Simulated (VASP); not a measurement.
Write the native input for VASP 6.6.1 that does the following.

- Task: single point
- Functional: PBE
- Potentials or basis: VASP PAW PBE potentials, release 64 (Si, B)
- Cutoff: 520 eV
- k mesh: 6 × 6 × 1
- Occupations: gaussian, width 0.1 eV
- Spin: no spin polarisation
- Dipole correction: yes
- Further INCAR settings: ALGO = Normal; EDIFF = 1e-07; NBANDS = 12

The structure of SiB2 lies in POSCAR:

```
SiB2
1.0
    3.1098994000      0.0000000000      0.0000000000
   -1.5549497000      2.6932518800      0.0000000000
    0.0000000000      0.0000000000     15.0000000000
Si B
1 2
Direct
    0.0000000000      0.0000000000      0.5196208200
    0.3333333300      0.6666666700      0.4803791800
    0.6666666700      0.3333333300      0.4803791800
```

These files were run (other wordings do the same):

INCAR

```
SYSTEM = SiB2
ALGO = Normal
DIPOL = 0.5 0.5 0.493
EDIFF = 1E-7
ENCUT = 520
GGA = PE
IDIPOL = 3
ISIF = 2
ISMEAR = 0
LASPH = .TRUE.
LCHARG = .TRUE.
LDIPOL = .TRUE.
LELF = .TRUE.
LREAL = .FALSE.
LVACPOTAV = .TRUE.
LVHAR = .TRUE.
LWAVE = .FALSE.
NBANDS = 12
NELM = 100
PREC = Accurate
SIGMA = 0.1
```

KPOINTS

```
k-points
0
G
  6 6 1
  0 0 0
```

Potentials or basis: VASP PAW PBE potentials, release 64 (Si, B).

Launch:

```bash
$ cat potpaw_PBE.64/Si/POTCAR potpaw_PBE.64/B/POTCAR > POTCAR
$ mpirun -np 1 vasp_std > vasp.out
```

Results of the run:

```json
{
  "Largest force": "3.768 eV/Å",
  "Band gap on the k mesh": "zero (band 5 reaches -0.26 eV, above the bottom of band 6 at -2.02 eV)"
}
```

Caveat: the k points lie up to 0.39 Å⁻¹ apart.

It took 14 s on 1 thread of AMD EPYC 7R13 Processor (Zen 3), with other jobs on the host, peak memory 0.19 GiB.
